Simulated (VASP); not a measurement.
Si3N4: single point with PBE

Si3N4:

```
CELL_PARAMETERS angstrom
7.66339 0.00000 0.00000
-3.83169 6.63669 0.00000
0.00000 0.00000 2.92614
ATOMIC_POSITIONS crystal
Si 0.23227 0.82597 0.74950
Si 0.40589 0.23171 0.25270
Si 0.82539 0.59321 0.25220
Si 0.17461 0.40679 0.74780
Si 0.59411 0.76829 0.74730
Si 0.76773 0.17403 0.25050
N 0.33393 0.66722 0.74289
N 0.66607 0.33278 0.25711
N 0.96957 0.66907 0.75236
N 0.29949 0.97030 0.25027
N 0.67037 0.70006 0.24766
N 0.32963 0.29994 0.75234
N 0.03043 0.33093 0.24764
N 0.70051 0.02970 0.74973
```

```yaml
Program: VASP 6.6.1
Task: single point
Functional: PBE
Potentials_or_basis: VASP PAW PBE potentials, release 64 (Si, N)
Cutoff: 600 eV
k_mesh: 2 × 2 × 4, shifted
Occupations: fermi-dirac, width 0.01 eV
Spin: no spin polarisation
Dipole_correction: no
Further_INCAR_settings: ALGO = Normal; EDIFF = 1e-06; NBANDS = 45
```

The pressure is -0.4 GPa, the largest force is 0.170 eV/Å and the band gap on the k mesh is 4.93 eV (least direct gap 5.30 eV).

Forces on the atoms (eV/Å):
```
Si  -0.122 -0.112  0.041
Si  -0.050  0.060 -0.026
Si   0.006  0.016 -0.010
Si  -0.006 -0.016  0.010
Si   0.050 -0.060  0.026
Si   0.122  0.112 -0.041
N   -0.031 -0.001  0.091
N    0.031  0.001 -0.091
N    0.082  0.095 -0.045
N    0.019 -0.097 -0.036
N   -0.037  0.021  0.029
N    0.037 -0.021 -0.029
N   -0.082 -0.095  0.045
N   -0.019  0.097  0.036
```

Stress tensor (GPa, compression positive):
```
-0.45 -0.18 -0.11
-0.18 -0.01 -0.11
-0.11 -0.11 -0.87
```

Levels at points of the mesh, in eV from the valence-band top:
| k point | band 28 | band 29 | band 30 | band 31 | band 32 | band 33 | band 34 | band 35 | band 36 | band 37 |
| --- | --- | --- | --- | --- | --- | --- | --- | --- | --- | --- |
| (0.25, 0.25, 0.12) | -1.19 | -1.11 | -0.80 | -0.48 | -0.27 | 5.47 | 5.74 | 5.83 | 6.19 | 6.21 |

Run time: 2.9 min on 1 thread of Intel Xeon 8481C, with other jobs on the host, peak memory 0.36 GiB.

Caveat: a shifted mesh leaves out Γ, where band edges can lie. A k mesh can miss the band edges.
